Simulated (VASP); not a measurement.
Set up this calculation in VASP 6.6.1, as the native input.

| Property | Result |
| --- | --- |
| Task | relaxation of cell and atoms |
| Functional | PBE |
| Potentials or basis | VASP PAW PBE potentials, release 64 (Sc_sv, As, S) |
| Cutoff | 600 eV |
| k mesh | 10 × 10 × 4 |
| Occupations | gaussian, width 0.1 eV |
| Spin | no spin polarisation |
| Dipole correction | no |
| Further INCAR settings | ALGO = Fast; EDIFF = 1e-07; IBRION = 2; EDIFFG = -0.01; NSW = 100; ISIF = 3 |

The structure of ScAsS lies in POSCAR:

```
ScAsS
1.0
    3.6425404978      0.0000000000      0.0060632526
    0.0000000000      3.9631534980      0.0000000000
   -1.6331191698      0.0000000000      8.7493502217
Sc As S
2 2 2
Direct
    0.8969611488      0.5170350106      0.7855564329
    0.1030388512      0.5170350106      0.2144435671
    0.3357423346      0.0223298725      0.7051538300
    0.6642576654      0.0223298725      0.2948461700
    0.0000000000      0.3202095474      0.5000000000
    0.5000000000      0.6005881841      0.0000000000
```

These files were run (other wordings do the same):

INCAR

```
SYSTEM = ScAsS
ALGO = Fast ; EDIFF = 1E-7
EDIFFG = -0.01 ; ENCUT = 600
GGA = PE ; IBRION = 2
ISIF = 3 ; ISMEAR = 0
LASPH = .TRUE. ; LCHARG = .FALSE.
LREAL = .FALSE. ; LWAVE = .FALSE.
NELM = 60 ; NSW = 100
PREC = Accurate ; SIGMA = 0.1
```

KPOINTS

```
k-points
0
G
  10 10 4
  0 0 0
```

Potentials or basis: VASP PAW PBE potentials, release 64 (Sc_sv, As, S).

Run with:

```bash
$ cat potpaw_PBE.64/Sc_sv/POTCAR potpaw_PBE.64/As/POTCAR potpaw_PBE.64/S/POTCAR > POTCAR
$ mpirun -np 1 vasp_std > vasp.out
```

Results of the run:

| Property | Result |
| --- | --- |
| Relaxed volume | 21.11 Å³/atom |
| Relaxed cell | a = 3.646 Å, b = 3.966 Å, c = 8.908 Å, α = 90.00°, β = 100.48°, γ = 90.00° |
| Space group after relaxing (to 0.1 Å) | P2 (No. 3) |
| Energy gained by relaxing | 0.0 meV/atom |
| Ionic steps | 3 |
| Pressure after relaxing | 0.0 GPa |
| Largest force after relaxing | 0.008 eV/Å |
| Band gap on the k mesh | 0.02 eV |

Caveat: the smearing spreads over this small gap.

It took 22 min on 1 thread of Oxide Virtual Turin-like Processor (shared host), peak memory 0.61 GiB.
